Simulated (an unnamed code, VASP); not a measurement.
One calculation of Lu2Ge3, two programs

Contents of INCAR:

```
SYSTEM = Lu2Ge3
PREC = Accurate
ENCUT = 520
EDIFF = 1E-6
ISMEAR = -1
SIGMA = 0.05
LREAL = .FALSE.
LASPH = .TRUE.
NELM = 80
ALGO = Normal
ISIF = 2
LWAVE = .FALSE.
LCHARG = .TRUE.
GGA = PE
LELF = .TRUE.
LVHAR = .TRUE.
NBANDS = 54
```

KPOINTS

```
Automatic mesh
0
G
  4 7 7
  0 0 0
```

POSCAR

```
Lu2Ge3
1.0
    6.8488280000      0.0000000000      0.0000000000
    0.0000000000      2.1634980004      3.7710640006
    0.0000000000     -2.1634980004      3.7710640006
Lu Ge
2 3
Direct
    0.2707740000      0.0000440000      0.0000440000
    0.7292260000      0.0000440000      0.0000440000
    0.0000000000      0.3336090000      0.3336090000
    0.5000000000      0.3331770000      0.3331770000
    0.0000000000      0.6665080000      0.6665080000
```

Contents of input.yaml:

```yaml
crystal:
  lattice:
    - [6.848828, 0.0, 0.0]
    - [0.0, 2.1634980004, 3.7710640006]
    - [0.0, -2.1634980004, 3.7710640006]
  atoms:
    - { symbol: Lu, position: [0.270774, 4.4e-05, 4.4e-05] }
    - { symbol: Lu, position: [0.729226, 4.4e-05, 4.4e-05] }
    - { symbol: Ge, position: [0.0, 0.333609, 0.333609] }
    - { symbol: Ge, position: [0.5, 0.333177, 0.333177] }
    - { symbol: Ge, position: [0.0, 0.666508, 0.666508] }
hamiltonian:
  xc: pbe
  pseudopotentials: { kind: paw }
kpoints:
  mp_grid: { grid: [4, 7, 7] }
scf:
  occupations: { method: fermi_dirac, width: 0.05 }
output:
  forces: true
  stress: true
  eigenvalues: true
```

Alike in both runs: task single point; functional PBE; k mesh 4 × 7 × 7; occupations fermi-dirac, width 0.05 eV; no spin polarisation.

|  | VASP | unnamed code |
| --- | --- | --- |
| version | VASP 6.6.1 | unnamed code |
| potentials or method | VASP PAW PBE potentials, release 64 (Lu, Ge_d) | unnamed-code PAW |
| plane-wave cutoff (eV) | 520 | 420 |
| valence electrons in the cell | 92 | 92 |

VASP gave:

| Quantity | Value |
| --- | --- |
| gap on the k mesh at the Fermi level (eV) | none |
| pressure (GPa) | 1.1 |
| traceless stress, the component that is largest in VASP (GPa) | -0.95 |
| rms of the force components (eV/Å) | 0.071 |

Problem. Which values does the unnamed code return?

Solution. gap on the k mesh at the Fermi level (eV): none; pressure (GPa): 1.0; traceless stress, the component that is largest in VASP (GPa): -0.98; rms of the force components (eV/Å): 0.068.

Atom by atom the forces differ by 0.003 eV/Å (rms over components). A gap of «none» marks a metal or a gap that the smearing closes.

Spin-orbit coupling is off throughout.

Run times:

|  | VASP | unnamed code |
| --- | --- | --- |
| wall time | not given | 26 s |
| run on | 1 core | 2 threads |
| processor | Intel Xeon 6975P-C (Granite Rapids) | Intel Xeon at 2.5 GHz (Skylake/Cascade Lake) |
| launch command | `mpirun -np 1 vasp_std > vasp.out` | `dft run input.yaml --threads 2 --pin off --max-ram 5120MiB --backend cpu --events-out ev --progress --plain --runs-dir out` |

Each run was timed once on a host shared with other jobs, which can slow it. A time includes anything else that the run computed. The unnamed code was a development build. These times show the scale of the cost.
